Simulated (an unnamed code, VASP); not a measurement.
# Two plane-wave programs on WC

```
W C
1.0
     2.89944    0.00000    0.00000
    -1.44972    2.51099    0.00000
     0.00000    0.00000    2.82645
W C
1 1
Cartesian
  0.0000 0.0000 0.0000
  1.4497 0.8370 1.4132
```

Alike in both runs: functional PBEsol; k mesh 18 × 18 × 16; occupations fermi-dirac, width 0.15 eV; no spin polarisation.

The unnamed code relaxed the structure, and its values are those at the end. VASP's run is a single point on that final structure, the one shown.

|  | VASP | unnamed code |
| --- | --- | --- |
| version | VASP 6.6.1 | unnamed code |
| potentials or method | VASP PAW PBE potentials, release 64 (W_sv, C) | scalar-relativistic, plane waves, PAW |
| plane-wave cutoff (eV) | 600 | 420 |
| valence electrons in the cell | 18 | 18 |

|  | VASP | unnamed code | unnamed code less VASP |
| --- | --- | --- | --- |
| gap on the k mesh at the Fermi level (eV) | none | none | - |
| pressure (GPa) | 1.2 | 0.0 | -1.20 |

VASP's potentials were made for PBE, not for PBEsol. A gap of «none» marks a metal or a gap that the smearing closes. The functional is the same, so the differences come from potentials, cutoffs and numerics.

Spin-orbit coupling is off throughout.

Cost of the runs:

|  | unnamed code | VASP |
| --- | --- | --- |
| wall time | 37 s | not given |
| run on | 1 thread | 1 core |
| processor | not recorded | virtual AMD Turin |
| launch command | `dft run input.yaml --threads 1 --pin off --max-ram 2560MiB --backend cpu --events-out ev --progress --plain --runs-dir out` | `mpirun -np 1 vasp_std > vasp.out` |

Each time is that of a single run on a host shared with other jobs, which can slow it. The unnamed code's time covers its whole relaxation, of 4 steps. The unnamed code was a development build.
